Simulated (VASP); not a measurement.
Write the native input for VASP 6.6.1 that does the following.

```yaml
Task: relaxation of shape and atoms at fixed volume
Functional: PBEsol
Potentials_or_basis: VASP PAW PBE potentials, release 64 (V_sv, N)
Cutoff: 600 eV
k_mesh: 12 × 12 × 12
Occupations: gaussian, width 0.1 eV
Spin: no spin polarisation
Dipole_correction: no
Further_INCAR_settings: ALGO = Normal; EDIFF = 1e-07; IBRION = 2; EDIFFG = -0.01; NSW = 50; ISIF = 4
```

The structure of VN2 lies in POSCAR:

```
VN2
1.0
   -2.0885224180      2.0885224180      2.4012733841
    2.0885224180     -2.0885224180      2.4012733841
    2.0885224180      2.0885224180     -2.4012733841
V N
2 4
Direct
    0.2500000000      0.2500000000      0.0000000000
    0.7500000000      0.7500000000      0.0000000000
    0.1149555600      0.6149555600      0.7299111201
    0.6149555600      0.8850444400      0.5000000000
    0.8850444400      0.3850444400      0.2700888799
    0.3850444400      0.1149555600      0.5000000000
```

These files were run (other wordings do the same):

INCAR

```
SYSTEM = VN2
PREC = Accurate
ENCUT = 600
EDIFF = 1E-7
ISMEAR = 0
SIGMA = 0.1
LREAL = .False.
LASPH = .True.
NELM = 80
ALGO = Normal
ISIF = 4
LWAVE = .False.
LCHARG = .False.
GGA = PS
IBRION = 2
NSW = 50
EDIFFG = -0.01
```

KPOINTS

```
Automatic mesh
0
Gamma
  12 12 12
  0 0 0
```

Potentials or basis: VASP PAW PBE potentials, release 64 (V_sv, N).

Launch:

```bash
$ cat potpaw_PBE.64/V_sv/POTCAR potpaw_PBE.64/N/POTCAR > POTCAR
$ mpirun -np 1 vasp_std > vasp.out
```

It gave:

```yaml
Energy_gained_by_relaxing: 0.6 meV/atom
Ionic_steps: 5
Pressure_after_relaxing: 25.1 GPa
Largest_force_after_relaxing: 0.005 eV/Å
Band_gap_on_the_k_mesh: zero (bands 23 and 24 overlap by 0.45 eV)
```

Caveat: the PAW data sets were made with another functional, which shifts forces and pressure a little; the run has no spin polarisation.

Wall time 5.2 min on 1 thread of Intel(R) Xeon(R) 6975P-C (Granite Rapids), on a shared host, peak memory 0.31 GiB.
